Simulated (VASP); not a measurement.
# TePt (R-3m) in VASP: single point with LDA

Aim: the single point of TePt with LDA.

Everything below comes from runs of VASP 6.6.1. Logs are shortened: lines on timing, memory, paths and dates and some standing lists are left out, and cuts for length are marked.

## (1) The cell of the first run

Symmetry: R-3m, No. 166, trigonal system. Conventional cell: a = 3.944 Å, b = 3.944 Å, c = 20.177 Å, α = 90.00°, β = 90.00°, γ = 120.00°. Within 3.7 Å of Te (site symmetry 3m) lie 6 Pt at 2.59 to 3.52 Å and 3 Te at 3.62 Å. Within 3.6 Å of Pt (site symmetry 3m) lie 6 Te at 2.59 to 3.52 Å and 3 Pt at 2.70 Å.

## (2) Single point, LDA, non-collinear spin, zero start, spin-orbit coupling

The input, INCAR:

```
SYSTEM = TePt
PREC = Accurate
ENCUT = 520
EDIFF = 1E-7
ISMEAR = 0
SIGMA = 0.05
LREAL = .FALSE.
LASPH = .TRUE.
NELM = 150
ALGO = Normal
ISIF = 2
LWAVE = .FALSE.
LCHARG = .FALSE.
MAGMOM = 0 0 0 0 0 0 0 0 0 0 0 0
LORBIT = 11
LSORBIT = .TRUE.
GGA_COMPAT = .FALSE.
LORBMOM = .TRUE.
LMAXMIX = 4
GGA = CA
NBANDS = 46
```

The input, KPOINTS:

```
regular mesh
0
G
  6 6 6
  0 0 0
```

The input, POSCAR:

```
TePt
1.0
    1.9720293273      1.1385516630      6.7256138238
   -1.9720293273      1.1385516630      6.7256138238
    0.0000000000     -2.2771033259      6.7256138238
Te Pt
2 2
Direct
    0.5970714192      0.5970714192      0.5970714192
    0.4029285808      0.4029285808      0.4029285808
    0.8693660604      0.8693660604      0.8693660604
    0.1306339396      0.1306339396      0.1306339396
```

Potentials or basis: VASP PAW LDA potentials, release 64 (Te, Pt).

Started as:

```console
$ cat potpaw_LDA.64/Te/POTCAR potpaw_LDA.64/Pt/POTCAR > POTCAR
$ mpirun -np 1 vasp_ncl > vasp.out
```

OUTCAR:

```text
SYSTEM = TePt
   PREC = Accurate
   ENCUT = 520
   EDIFF = 1E-7
   ISMEAR = 0
   LREAL = .FALSE.
   LASPH = .TRUE.
   NELM = 150
   ISIF = 2
   LORBIT = 11
   LSORBIT = .TRUE.
   GGA = CA

 ion  position               nearest neighbor table
   1  0.597  0.597  0.597-   3 2.59   3 2.59   3 2.59   4 3.52   4 3.52   4 3.52   2 3.62   2 3.62
                             2 3.62
   2  0.403  0.403  0.403-   4 2.59   4 2.59   4 2.59   3 3.52   3 3.52   3 3.52   1 3.62   1 3.62
                             1 3.62
   3  0.869  0.869  0.869-   1 2.59   1 2.59   1 2.59   4 2.70   4 2.70   4 2.70   2 3.52   2 3.52
                             2 3.52
   4  0.131  0.131  0.131-   2 2.59   2 2.59   2 2.59   3 2.70   3 2.70   3 2.70   1 3.52   1 3.52
                             1 3.52

  LATTYP: Found a trigonal (rhomboedric) cell.
 ALAT       =     7.1006394687
 COS(alpha) =     0.8457369868

  Lattice vectors:

 A1 = (   1.9720293273,   1.1385516630,   6.7256138238)
 A2 = (  -1.9720293273,   1.1385516630,   6.7256138238)
 A3 = (   0.0000000000,  -2.2771033259,   6.7256138238)

Analysis of symmetry for initial positions (statically):
=====================================================================
 Subroutine PRICEL returns:
 Original cell was already a primitive cell.

 Routine SETGRP: Setting up the symmetry group for a
 trigonal (rhombohedral) supercell.

 Subroutine GETGRP returns: Found 12 space group operations
 (whereof 12 operations were pure point group operations)
 out of a pool of 12 trial point group operations.

The static configuration has the point symmetry D_3d.

Analysis of symmetry for dynamics (positions and initial velocities):
=====================================================================
 Subroutine PRICEL returns:
 Original cell was already a primitive cell.

 Routine SETGRP: Setting up the symmetry group for a
 trigonal (rhombohedral) supercell.

 Subroutine GETGRP returns: Found 12 space group operations
 (whereof 12 operations were pure point group operations)
 out of a pool of 12 trial point group operations.

The dynamic configuration has the point symmetry D_3d.

Analysis of structural, dynamic, and magnetic symmetry:
=====================================================================
 Subroutine PRICEL returns:
 Original cell was already a primitive cell.

 Routine SETGRP: Setting up the symmetry group for a
 trigonal (rhombohedral) supercell.

 Subroutine GETGRP returns: Found 12 space group operations
 (whereof 12 operations were pure point group operations)
 out of a pool of 12 trial point group operations.

The overall configuration has the point symmetry D_3d.

 Subroutine INISYM returns: Found 12 space group operations
 (whereof 12 operations are pure point group operations),
 and found     1 'primitive' translations

----------------------------------------------------------------------------------------

                                     Primitive cell

  volume of cell :      90.6044

  direct lattice vectors                    reciprocal lattice vectors
     1.972029327  1.138551663  6.725613824     0.253545925  0.146384808  0.049561771
    -1.972029327  1.138551663  6.725613824    -0.253545925  0.146384808  0.049561771
     0.000000000 -2.277103326  6.725613824     0.000000000 -0.292769616  0.049561771

  length of vectors
     7.100639469  7.100639469  7.100639469     0.296935039  0.296935039  0.296935039

  position of ions in fractional coordinates (direct lattice)
     0.597071419  0.597071419  0.597071419
     0.402928581  0.402928581  0.402928581
     0.869366060  0.869366060  0.869366060
     0.130633940  0.130633940  0.130633940

  ion indices of the primitive-cell ions
   primitive index   ion index
                 1           1
                 2           2
                 3           3
[... 120 lines left out ...]
  ---------------------------------------------------
  ext. energy  EPLUGINS =         0.00000000
  ---------------------------------------------------
  free energy    TOTEN  =       -24.93260595 eV

  energy without entropy =      -24.92839636  energy(sigma->0) =      -24.93050116

 E-fermi :   8.3470     XC(G=0): -11.0931

 val. band max:        8.3126899232   @ k =  -0.1667   0.3333   0.1667
 cond. band min:       8.3489661540   @ k =   0.5000   0.3333   0.1667
 fundamental gap:      0.0362762307
 Fermi energy:         8.3470044216

 k-point     1 :       0.0000    0.0000    0.0000
  band No.  band energies     occupation
      1      -5.0371      1.00000
      2      -5.0371      1.00000
      3      -3.5591      1.00000
      4      -3.5591      1.00000
      5       1.4578      1.00000
      6       1.4578      1.00000
[... 1117 lines left out ...]
     43      14.9815      0.00000
     44      14.9815      0.00000

 [... further k-points ...]

 [bands above 44 left out]

------------------------ aborting loop because EDIFF is reached ----------------------------------------

  FORCE on cell =-STRESS in cart. coord.  units (eV):
  Direction    XX          YY          ZZ          XY          YZ          ZX
  --------------------------------------------------------------------------------------
  -------------------------------------------------------------------------------------
  Total       -0.7289154     -0.7289154     -1.0023661      0.0000000     -0.0000000      0.0000000
  in kB      -12.8895695    -12.8895695    -17.7250576      0.0000000     -0.0000000      0.0000000
  external PRESSURE =     -14.5013988 kB  Pullay stress =       0.0000000 kB

 VOLUME and BASIS-vectors are now :
 -----------------------------------------------------------------------------
  energy-cutoff  :      520.00
  volume of cell :       90.60
      direct lattice vectors                 reciprocal lattice vectors
     1.972029327  1.138551663  6.725613824     0.253545925  0.146384808  0.049561771
    -1.972029327  1.138551663  6.725613824    -0.253545925  0.146384808  0.049561771
     0.000000000 -2.277103326  6.725613824     0.000000000 -0.292769616  0.049561771

 POSITION                                       TOTAL-FORCE (eV/Angst)
 -----------------------------------------------------------------------------------
      0.00000      0.00000     12.04702         0.000000      0.000000      0.014740
      0.00000      0.00000      8.12983         0.000000     -0.000000     -0.014740
      0.00000      0.00000     17.54106         0.000000     -0.000000     -0.068153
      0.00000      0.00000      2.63578         0.000000      0.000000      0.068153
 -----------------------------------------------------------------------------------
    total drift:                               -0.000000     -0.000000     -0.000000

  FREE ENERGIE OF THE ION-ELECTRON SYSTEM (eV)
  ---------------------------------------------------
  free  energy   TOTEN  =       -24.9326059504 eV

  energy  without entropy=      -24.9283963608  energy(sigma->0) =      -24.93050116

 orbital moment (x)

 # of ion     p       d       tot
 ----------------------------------------
  1        -0.000   0.000  -0.000
  2        -0.000   0.000  -0.000
  3         0.000   0.000   0.000
  4         0.000   0.000   0.000
 ----------------------------------------
           -0.000   0.000   0.000

 orbital moment (y)

 # of ion     p       d       tot
 ----------------------------------------
  1        -0.000   0.000  -0.000
  2        -0.000  -0.000  -0.000
  3        -0.000  -0.000  -0.000
  4        -0.000  -0.000  -0.000
 ----------------------------------------
           -0.000  -0.000  -0.000

 orbital moment (z)

 # of ion     p       d       tot
 ----------------------------------------
  1         0.000   0.000   0.000
  2         0.000   0.000   0.000
  3        -0.000   0.000   0.000
  4         0.000   0.000   0.000
 ----------------------------------------
            0.000   0.000   0.000

 Spin-Orbit-Coupling matrix elements

 Ion:    1  E_soc:     -0.2232074
 l=   1
     0.0000000    -0.0365669    -0.0373486
    -0.0365669     0.0000000    -0.0365669
    -0.0373486    -0.0365669     0.0000000
 l=   2
     0.0000000    -0.0000630     0.0000000    -0.0000630    -0.0003752
    -0.0000630     0.0000000    -0.0002226    -0.0000488    -0.0000630
     0.0000000    -0.0002226     0.0000000    -0.0002226     0.0000000
    -0.0000630    -0.0000488    -0.0002226     0.0000000    -0.0000630
    -0.0003752    -0.0000630     0.0000000    -0.0000630     0.0000000
 l=   3
     0.0000000     0.0000000     0.0000000     0.0000000     0.0000000     0.0000000     0.0000000
     0.0000000     0.0000000     0.0000000     0.0000000     0.0000000     0.0000000     0.0000000
     0.0000000     0.0000000     0.0000000     0.0000000     0.0000000     0.0000000     0.0000000
     0.0000000     0.0000000     0.0000000     0.0000000     0.0000000     0.0000000     0.0000000
[... 49 lines left out ...]
 l=   2
     0.0000000    -0.0173010     0.0000000    -0.0173010    -0.0624101
    -0.0173010     0.0000000    -0.0443166    -0.0183879    -0.0173010
     0.0000000    -0.0443166     0.0000000    -0.0443166     0.0000000
    -0.0173010    -0.0183879    -0.0443166     0.0000000    -0.0173010
    -0.0624101    -0.0173010     0.0000000    -0.0173010     0.0000000
 l=   3
     0.0000000     0.0000000     0.0000000     0.0000000     0.0000000     0.0000000     0.0000000
     0.0000000     0.0000000     0.0000000     0.0000000     0.0000000     0.0000000     0.0000000
     0.0000000     0.0000000     0.0000000     0.0000000     0.0000000     0.0000000     0.0000000
     0.0000000     0.0000000     0.0000000     0.0000000     0.0000000     0.0000000     0.0000000
     0.0000000     0.0000000     0.0000000     0.0000000     0.0000000     0.0000000     0.0000000
     0.0000000     0.0000000     0.0000000     0.0000000     0.0000000     0.0000000     0.0000000
     0.0000000     0.0000000     0.0000000     0.0000000     0.0000000     0.0000000     0.0000000

 total charge

# of ion       s       p       d       tot
------------------------------------------
    1        1.397   1.866   0.094   3.357
    2        1.397   1.866   0.094   3.357
    3        0.696   0.623   8.133   9.452
    4        0.696   0.623   8.133   9.452
--------------------------------------------------
tot          4.184   4.979  16.454  25.616

 magnetization (x)

# of ion       s       p       d       tot
------------------------------------------
    1       -0.000   0.000  -0.000  -0.000
    2       -0.000  -0.000  -0.000  -0.000
    3       -0.000  -0.000   0.000  -0.000
    4       -0.000  -0.000   0.000  -0.000
--------------------------------------------------
tot         -0.000  -0.000  -0.000  -0.000

 magnetization (y)

# of ion       s       p       d       tot
------------------------------------------
    1       -0.000   0.000   0.000   0.000
    2       -0.000   0.000   0.000   0.000
    3        0.000   0.000   0.000   0.000
    4        0.000   0.000   0.000   0.000
--------------------------------------------------
tot         -0.000   0.000   0.000   0.000

 magnetization (z)

# of ion       s       p       d       tot
------------------------------------------
    1        0.000   0.000   0.000   0.000
    2        0.000   0.000   0.000   0.000
    3        0.000   0.000   0.000   0.000
    4        0.000   0.000   0.000   0.000
--------------------------------------------------
tot          0.000   0.000   0.000   0.000
```

It took 11 min on 1 thread of Intel Xeon Platinum 8375C at 2.90GHz (Ice Lake), shared host; peak memory 0.78 GiB.

What came out:

```
Free energy                                           : -24.9326 eV
Pressure                                              : -1.5 GPa
Largest force                                         : 0.068 eV/Å
Net moment                                            : 0.00 μB per cell
Valence electrons inside the program's atomic spheres : Te 3.36; Pt 9.45
```

Forces on the atoms (eV/Å):
```
Te   0.000  0.000  0.015
Te   0.000  0.000 -0.015
Pt   0.000  0.000 -0.068
Pt   0.000  0.000  0.068
```

Stress tensor (GPa, compression positive):
```
-1.29  0.00  0.00
 0.00 -1.29  0.00
 0.00  0.00 -1.77
```

Moments on the atoms (μB; x, y, z):
```
Te  0.00 0.00 0.00
Te  0.00 0.00 0.00
Pt  0.00 0.00 0.00
Pt  0.00 0.00 0.00
```
